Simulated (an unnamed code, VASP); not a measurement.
## Si3N4 in VASP and in the unnamed code

```xyz
28
Lattice="7.7809 0.0000 0.0000 -3.8904 6.7385 0.0000 0.0000 0.0000 5.6407" Properties=species:S:1:pos:R:3 pbc="T T T"
Si   -1.3508    3.4498    3.8937
Si    1.5782    3.8437    3.8937
Si   -0.2274    6.1834    3.8937
Si    3.6631    0.5551    1.0734
Si    2.5396    3.2886    1.0734
Si    5.4687    2.8948    1.0734
Si    1.3210    1.1287    2.7241
Si    6.1429    0.5797    2.7241
Si    4.2075    5.0301    2.7241
Si    0.3170    1.7084    5.5445
Si   -2.5694    5.6097    5.5445
Si    2.2524    6.1588    5.5445
N     0.0000    0.0000    2.7290
N     0.0000    0.0000   -0.0914
N     0.0000    4.4923    3.5699
N     3.8905    2.2462    0.7496
N     2.7283    4.1111    2.6124
N     2.8564    0.3072    2.6124
N     6.0867    2.3201    2.6124
N     2.1962    4.4183    5.4327
N    -1.1622    2.6273    5.4327
N    -1.0340    6.4313    5.4327
N     1.2148    2.1476    4.1151
N     1.4232    6.7167    4.1151
N    -2.6380    4.6126    4.1151
N     1.2525    2.1258    1.2948
N     5.1052    4.5909    1.2948
N     5.3136    0.0218    1.2948
```

Alike in both runs: task electric field gradients; functional r2SCAN; k mesh 4 × 4 × 5; occupations fermi-dirac, width 0.02 eV; no spin polarisation.

```csv
,VASP,unnamed code
version,VASP 6.6.1,unnamed code
potentials or method,"VASP PAW PBE potentials, release 64 (Si, N)","plane-wave PAW, scalar-relativistic"
plane-wave cutoff (eV),520,500
valence electrons in the cell,128,128
```

The unnamed code gave:

| Quantity | Value |
| --- | --- |
| gap on the k mesh at the Fermi level (eV) | 5.29 |
| pressure (GPa) | -3.0 |
| traceless stress, the component that is largest in VASP (GPa) | -0.09 |
| rms of the force components (eV/Å) | 0.047 |
| size of Vzz on the site where it differs most (V/Å²) | 38.0 |

Problem. Which values does VASP return?

Solution. gap on the k mesh at the Fermi level (eV): 5.29; pressure (GPa): -3.1; traceless stress, the component that is largest in VASP (GPa): -0.11; rms of the force components (eV/Å): 0.048; size of Vzz on the site where it differs most (V/Å²): 35.0.

VASP's potentials were made for PBE, not for r2SCAN. Atom by atom the forces differ by 0.004 eV/Å (rms over components).

How long it took:

|  | VASP | unnamed code |
| --- | --- | --- |
| wall time | not given | 68 s |
| run on | 1 core | 1 thread |
| processor | Intel Xeon 6975P-C (Granite Rapids) | Intel Xeon Platinum 8375C (Ice Lake) |
| launch command | `mpirun -np 1 vasp_std > vasp.out` | `dft run input.yaml --threads 1 --pin off --max-ram 2560MiB --backend cpu --events-out ev --progress --plain --runs-dir out` |

Each time is that of a single run on a host shared with other jobs, which can slow it. A time includes anything else that the run computed. The unnamed code was a development build.
